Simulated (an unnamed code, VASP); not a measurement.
Hg2SeO: VASP beside the unnamed code

```
O Hg Se
1.0
     4.07558    0.00000    0.00000
     0.00000    4.07558    0.00000
     0.00000    0.00000    5.51088
O Hg Se
1 2 1
Direct
  0.00000 0.00000 0.00000
  0.00000 0.50000 0.80509
  0.50000 0.00000 0.19491
  0.50000 0.50000 0.50000
```

Alike in both runs: task single point; functional r2SCAN; k mesh 4 × 4 × 4; occupations fermi-dirac, width 0.02 eV; no spin polarisation.

|  | VASP | unnamed code |
| --- | --- | --- |
| version | VASP 6.6.1 | unnamed code |
| potentials or method | VASP PAW PBE potentials, release 64 (O, Hg, Se) | plane waves, PAW |
| plane-wave cutoff (eV) | 660 | 500 |
| valence electrons in the cell | 36 | 62 |

|  | VASP | unnamed code | unnamed code less VASP |
| --- | --- | --- | --- |
| pressure (GPa) | 0.7 | 0.1 | -0.59 |
| rms of the force components (eV/Å) | 0.018 | 0.001 | -0.0171 |

VASP's potentials were made for PBE, not for r2SCAN. VASP's potentials hold 36 valence electrons a cell and the unnamed code's 62, so a difference there can come from the potentials and not from the codes.

The k mesh is coarse, so the values compare programs but aren't converged. Neither program's run includes spin-orbit coupling.

Time and hardware:

|  | VASP | unnamed code |
| --- | --- | --- |
| wall time | not given | 5.5 s |
| run on | 1 core | 4 threads |
| processor | AMD EPYC 9R45 (Zen 5) | not recorded |
| launch command | `mpirun -np 1 vasp_std > vasp.out` | `dft run input.yaml --threads 4 --pin off --max-ram 3686MiB --backend cpu --events-out ev --progress --plain --runs-dir out` |

Each run was timed once on a host shared with other jobs, which can slow it. A time includes anything else that the run computed. The unnamed code was a development build.
